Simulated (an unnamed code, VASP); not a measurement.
**TlBr: VASP beside the unnamed code**

Contents of POSCAR:

```
TlBr
1.0
    3.9898500000      0.0000000000      0.0000000000
    0.0000000000      3.9501500000      0.0000000000
    0.0000000000      0.0000000000      3.9700000000
Tl Br
1 1
Direct
    0.0000000000      0.0000000000      0.0000000000
    0.5000000000      0.5000000000      0.5000000000
```

INCAR.step1

```
SYSTEM = TlBr
ALGO = Normal
EDIFF = 1E-5
ENCUT = 550
GGA = PE
GGA_COMPAT = .FALSE.
ISMEAR = 0
LASPH = .TRUE.
LCHARG = .FALSE.
LREAL = .FALSE.
LWAVE = .TRUE.
NBANDS = 17
NELM = 120
PREC = Accurate
SIGMA = 0.05
```

INCAR.step2

```
SYSTEM = TlBr
ALGO = Normal
EDIFF = 1E-6
ENCUT = 550
GGA_COMPAT = .FALSE.
ISIF = 2
ISMEAR = 0
ISTART = 1
LASPH = .TRUE.
LCHARG = .TRUE.
LELF = .TRUE.
LMIXTAU = .TRUE.
LREAL = .FALSE.
LVHAR = .TRUE.
LWAVE = .FALSE.
METAGGA = R2SCAN
NBANDS = 17
NELM = 120
PREC = Accurate
SIGMA = 0.05
```

Contents of KPOINTS:

```
k-points
0
G
  8 8 8
  0 0 0
```

Input for the unnamed code:

```yaml
crystal:
  lattice:
    - [3.98985, 0.0, 0.0]
    - [0.0, 3.95015, 0.0]
    - [0.0, 0.0, 3.97]
  atoms:
    - { symbol: Tl, position: [0.0, 0.0, 0.0] }
    - { symbol: Br, position: [0.5, 0.5, 0.5] }
basis:
  ecutwfc: 500
kpoints:
  mp_grid: { grid: [8, 8, 8] }
hamiltonian:
  xc: r2scan
scf:
  occupations: { method: gaussian, width: 0.05 }
output:
  forces: true
  stress: true
  eigenvalues: true
```

Change from the starting cell: strain +0.0050 x Voigt [1, -1, 0, 0, 0, 0], atoms carried along.

Alike in both runs: task single point; functional r2SCAN; k mesh 8 × 8 × 8; occupations gaussian, width 0.05 eV; no spin polarisation.

|  | VASP | unnamed code |
| --- | --- | --- |
| version | VASP 6.6.1 | unnamed code |
| potentials or method | VASP PAW PBE potentials, release 64 (Tl_d, Br), cutoff 550 eV | scalar-relativistic, plane waves, PAW |
| valence electrons in the cell | 20 | 20 |

The unnamed code gave:

| Quantity | Value |
| --- | --- |
| gap on the k mesh at the Fermi level (eV) | 2.23 |
| least direct gap on the mesh (eV) | 2.26 |
| pressure (GPa) | 0.5 |
| traceless stress, the component that is largest in VASP (GPa) | 0.13 |

Problem. Estimate VASP's values.

Solution. gap on the k mesh at the Fermi level (eV): 2.24; least direct gap on the mesh (eV): 2.27; pressure (GPa): 0.5; traceless stress, the component that is largest in VASP (GPa): 0.13.

VASP's potentials were made for PBE, not for r2SCAN. The functional is the same, so the differences come from potentials, cutoffs and numerics.

Spin-orbit coupling is off throughout.
